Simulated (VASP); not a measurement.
Cu, 4 atoms in the cell. The structure is hexagonal, space group P6_3/mmc (No. 194). Conventional cell: a = 2.596 Å, b = 2.596 Å, c = 8.476 Å, α = 90.00°, β = 90.00°, γ = 120.00°. Cu (site symmetry -3m) has 12 Cu at 2.60 Å within 3.4 Å. Cu (site symmetry -6m2) has 12 Cu at 2.60 Å within 3.4 Å. This isn't the form of Cu at room conditions, which is fcc.

| Item | Value |
| --- | --- |
| Program | VASP 6.6.1 |
| Task | single point |
| Functional | r2SCAN |
| Potentials or basis | VASP PAW PBE potentials, release 64 (Cu) |
| Cutoff | 520 eV |
| k mesh | 16 × 16 × 5 |
| Occupations | fermi-dirac, width 0.1 eV |
| Spin | no spin polarisation |
| Dipole correction | no |
| Further INCAR settings | ALGO = Normal; EDIFF = 1e-06; NBANDS = 30 |

Potentials or basis: VASP PAW PBE potentials, release 64 (Cu).

Launch:

```bash
$ cat potpaw_PBE.64/Cu/POTCAR > POTCAR
$ cp INCAR.step1 INCAR
$ mpirun -np 1 vasp_std > vasp.out
$ cp INCAR.step2 INCAR
$ mpirun -np 1 vasp_std > vasp.out
```

Hardware: 1 thread of Intel(R) Xeon(R) 6975P-C (Granite Rapids), on a shared host.

Estimate the wall time of this run.

It took 3.2 min on 1 thread of Intel(R) Xeon(R) 6975P-C (Granite Rapids), on a shared host, peak memory 0.23 GiB. Counts: k points 90.
